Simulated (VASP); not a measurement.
Ge: single point with PBE

Ge:

```
Ge
1.0
     0.00000    5.75280    5.75280
     5.75280    0.00000    5.75280
     5.75280    5.75280    0.00000
Ge
16
Direct
  0.99262 0.92509 0.87802
  0.10475 0.05310 0.11403
  0.10187 0.14516 0.41593
  0.22982 0.20472 0.64932
  0.95989 0.42342 0.89432
  0.09480 0.51019 0.07121
  0.00489 0.43734 0.49992
  0.05148 0.69503 0.55254
  0.47389 0.05636 0.95268
  0.54261 0.16161 0.18438
  0.52320 0.95010 0.57090
  0.79743 0.99691 0.65221
  0.52979 0.62676 0.99285
  0.68899 0.58635 0.21290
  0.43067 0.49893 0.51379
  0.40904 0.67448 0.73377
```

| Quantity | Value |
| --- | --- |
| Program | VASP 6.6.1 |
| Task | single point |
| Functional | PBE |
| Potentials or basis | VASP PAW PBE potentials, release 64 (Ge_d) |
| Cutoff | 520 eV |
| k mesh | 2 × 2 × 2 |
| Occupations | fermi-dirac, width 0.3 eV |
| Spin | no spin polarisation |

* Pressure: 2.0 GPa
* Largest force: 3.954 eV/Å
* Band gap on the k mesh: zero (bands 112 and 113 overlap by 0.13 eV)

Forces in eV/Å, atoms in the order of the input:
```
Ge  -0.027  0.383  0.183
Ge  -0.196 -0.054 -0.104
Ge  -1.154 -0.303 -0.272
Ge   0.769  2.545 -0.230
Ge   0.480 -0.050 -0.397
Ge   0.094  0.170 -0.081
Ge   1.434 -3.673  0.301
Ge  -0.329  0.079  0.441
Ge   0.247  0.485 -0.037
Ge  -0.175 -0.240 -0.085
Ge  -1.415  0.766  1.980
Ge   0.210 -0.496  0.021
Ge  -0.143  0.353 -0.235
Ge  -0.168 -0.159  1.567
Ge   0.948  0.492 -1.342
Ge  -0.576 -0.297 -1.708
```

Stress tensor (GPa, compression positive):
```
 2.76 -1.07  0.13
-1.07  2.46 -1.09
 0.13 -1.09  0.76
```

Levels at points of the mesh, in eV from the Fermi level:
| k point | band 110 | band 111 | band 112 | band 113 | band 114 | band 115 |
| --- | --- | --- | --- | --- | --- | --- |
| (0.00, 0.00, 0.00) | -0.48 | -0.46 | -0.09 | 0.05 | 0.18 | 0.33 |
| (0.50, 0.00, 0.00) | -0.76 | -0.55 | -0.25 | -0.14 | 0.23 | 0.60 |
| (0.00, 0.50, 0.00) | -0.68 | -0.47 | -0.31 | 0.08 | 0.18 | 0.65 |
| (0.00, 0.00, 0.50) | -0.44 | -0.35 | -0.13 | 0.06 | 0.39 | 0.86 |
| (0.50, 0.50, 0.50) | -0.39 | -0.26 | -0.23 | -0.15 | 0.44 | 0.47 |
| (0.50, 0.50, 0.00) | -0.58 | -0.21 | -0.05 | 0.07 | 0.46 | 0.51 |
| (0.00, 0.50, 0.50) | -0.27 | -0.27 | -0.11 | 0.24 | 0.53 | 0.74 |
| (0.50, 0.00, 0.50) | -0.46 | -0.32 | -0.03 | 0.19 | 0.53 | 0.74 |

It took 26 min on 1 thread of Intel Xeon 8481C, on a shared host, peak memory 0.68 GiB.

Caveat: the k points lie up to 0.47 Å⁻¹ apart; the atoms stand as in a frame of molecular dynamics; so wide a smearing shifts energies and pressures; semilocal functionals underestimate gaps, and a narrow one can read as zero; forces of over 1 eV/Å act on the atoms, so gaps and moduli don't describe the material at rest.
